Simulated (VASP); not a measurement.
Input of a VASP 6.6.1 run:

File POSCAR:

```
SrTiO3
1.0
    3.9075203760      0.0000000000      0.0000000000
    0.0000000000      3.9075203760      0.0000000000
    0.0000000000      0.0000000000      3.9075203760
Sr Ti O
1 1 3
Direct
    0.0000000000      0.0000000000      0.0000000000
    0.5000000000      0.5000000000      0.5000000000
    0.5000000000      0.5000000000      0.0000000000
    0.0000000000      0.5000000000      0.5000000000
    0.5000000000      0.0000000000      0.5000000000
```

The input INCAR.step1:

```
SYSTEM = SrTiO3
ALGO = Normal ; EDIFF = 1E-5
ENCUT = 660 ; GGA = PE
GGA_COMPAT = .FALSE. ; ISMEAR = 0
LASPH = .TRUE. ; LCHARG = .FALSE.
LREAL = .FALSE. ; LWAVE = .TRUE.
NBANDS = 28 ; NELM = 120
PREC = Accurate ; SIGMA = 0.02
```

INCAR.step2

```
SYSTEM = SrTiO3
ALGO = Normal ; EDIFF = 1E-6
ENCUT = 660 ; GGA_COMPAT = .FALSE.
ISIF = 2 ; ISMEAR = 0
ISTART = 1 ; LASPH = .TRUE.
LCHARG = .TRUE. ; LELF = .TRUE.
LMIXTAU = .TRUE. ; LREAL = .FALSE.
LVHAR = .TRUE. ; LWAVE = .FALSE.
METAGGA = R2SCAN ; NBANDS = 28
NELM = 120 ; PREC = Accurate
SIGMA = 0.02
```

KPOINTS

```
k-points
0
G
  8 8 8
  0 0 0
```

Potentials or basis: VASP PAW PBE potentials, release 64 (Sr_sv, Ti_sv, O).

The run is started by

```bash
$ cat potpaw_PBE.64/Sr_sv/POTCAR potpaw_PBE.64/Ti_sv/POTCAR potpaw_PBE.64/O/POTCAR > POTCAR
$ cp INCAR.step1 INCAR
$ mpirun -np 1 vasp_std > vasp.out
$ cp INCAR.step2 INCAR
$ mpirun -np 1 vasp_std > vasp.out
```

(1) Predict the band gap on the k mesh.

(2) What does it give for the pressure?

## Answers

(1) 2.27 eV (least direct gap 2.66 eV).

(2) 0.6 GPa.

Caveat: the PAW data sets were made with another functional, which shifts forces and pressure a little.

Run time: the r2SCAN single point behind this (5 atoms in its input) took 4.7 min of wall time on one MPI rank of Intel Xeon (Emerald Rapids). The host was shared with other jobs.
